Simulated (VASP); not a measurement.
Here is a VASP 6.6.1 calculation.

POSCAR

```
PtSO
1.0
    3.3419085959      0.0000000000      0.0000000000
   -1.6709542979      2.8941777412      0.0000000000
    0.0000000000      0.0000000000     29.5033824832
Pt O S
1 1 1
Direct
    0.3333333333      0.6666666667      0.3043150598
    0.6666666667      0.3333333333      0.3459200131
    0.6666666667      0.3333333333      0.2649142330
```

Contents of INCAR.step1:

```
PREC     = Accurate       # precision mode
ENCUT    = 520            # plane-wave cutoff, eV
ISMEAR   = -1             # smearing method
SIGMA    = 0.02           # smearing width, eV
LREAL    = F              # projectors in reciprocal space
LASPH    = T              # aspherical terms in the spheres
NELM     = 80             # most SCF steps
LDIPOL   = T            
IDIPOL   = 3            
DIPOL    = 0.5 0.5 0.305
NBANDS   = 18             # bands
GGA      = PE             # functional
ALGO     = Normal         # electronic algorithm
EDIFF    = 1E-4           # SCF threshold, eV
LWAVE    = T              # write WAVECAR
LCHARG   = F              # write CHGCAR
```

The input INCAR.step2:

```
PREC     = Accurate       # precision mode
ENCUT    = 520            # plane-wave cutoff, eV
EDIFF    = 1E-6           # SCF threshold, eV
ISMEAR   = -1             # smearing method
SIGMA    = 0.02           # smearing width, eV
LREAL    = F              # projectors in reciprocal space
LASPH    = T              # aspherical terms in the spheres
NELM     = 80             # most SCF steps
ALGO     = Normal         # electronic algorithm
ISIF     = 2              # what is computed and relaxed
LWAVE    = F              # write WAVECAR
LCHARG   = F              # write CHGCAR
LDIPOL   = T            
IDIPOL   = 3            
DIPOL    = 0.5 0.5 0.305
METAGGA  = R2SCAN         # meta-GGA
LMIXTAU  = T            
NBANDS   = 18             # bands
ISTART   = 1
```

File KPOINTS:

```
Automatic mesh
0
Gamma
  12 12 1
```

Potentials or basis: VASP PAW PBE potentials, release 64 (Pt, O, S).

Command:

```sh
$ cat potpaw_PBE.64/Pt/POTCAR potpaw_PBE.64/O/POTCAR potpaw_PBE.64/S/POTCAR > POTCAR
$ cp INCAR.step1 INCAR
$ mpirun -np 1 vasp_std > vasp.out
$ cp INCAR.step2 INCAR
$ mpirun -np 1 vasp_std > vasp.out
```

Q: Estimate the largest force.

A: 0.040 eV/Å.

Q: What does it give for the band gap on the k mesh?

A: 0.65 eV (least direct gap 0.86 eV).

Forces in eV/Å, atoms in the order of the input:
```
Pt   0.000  0.000 -0.035
O    0.000  0.000  0.040
S    0.000  0.000 -0.006
```

Caveat: the PAW data sets were made with another functional, which shifts forces and pressure a little; spin-orbit coupling is left out, which moves the levels of the heavy elements.

Cost: the r2SCAN single point behind this (3 atoms in its input) took 14 min on one MPI rank of Intel Xeon Platinum 8259CL (Skylake/Cascade Lake). The host was shared, so the time is rough.
